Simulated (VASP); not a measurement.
A run of VASP 6.6.1 is set up as follows.

INCAR

```
SYSTEM = S
  AGGAC = 1.0
  AGGAX = 1.0
  ALDAC = 0.0
  ALDAX = 1.0
  ALGO = Normal
  EDIFF = 1E-6
  ENCUT = 500
  GGA = B5
  GGA_COMPAT = .False.
  ISIF = 2
  ISMEAR = -1
  IVDW = 12
  LASPH = .True.
  LCHARG = .True.
  LELF = .True.
  LREAL = .False.
  LVHAR = .True.
  LWAVE = .False.
  NBANDS = 9
  NELM = 120
  PREC = Accurate
  SIGMA = 0.1
  VDW_A1 = 0.4298
  VDW_A2 = 4.2359
  VDW_S6 = 1.0
  VDW_S8 = 2.6996
```

KPOINTS

```
k-points
0
Gamma
  10 10 10
  0 0 0
```

The input POSCAR:

```
S
1.0
    0.0000000000      2.0130185313      2.0130185313
    2.0130185313      0.0000000000      2.0130185313
    2.0130185313      2.0130185313      0.0000000000
S
1
Direct
    0.0000000000      0.0000000000      0.0000000000
```

Potentials or basis: VASP PAW PBE potentials, release 64 (S).

Command:

```console
$ cat potpaw_PBE.64/S/POTCAR > POTCAR
$ mpirun -np 1 vasp_std > vasp.out
```

**Question.** What does it give for the dispersion energy per atom?

**Answer.** -0.785 eV.

**Question.** What does it give for the pressure?

**Answer.** -0.1 GPa.

**Question.** Estimate the band gap on the k mesh.

**Answer.** Zero (bands 3 and 4 overlap by 5.11 eV).

Caveat: the PAW data sets were made with another functional, which shifts forces and pressure a little.

The BLYP+D3(BJ) single point behind this took 9.8 s on one MPI rank of Intel Xeon 8481C. The host was shared with other jobs, which can slow a run.
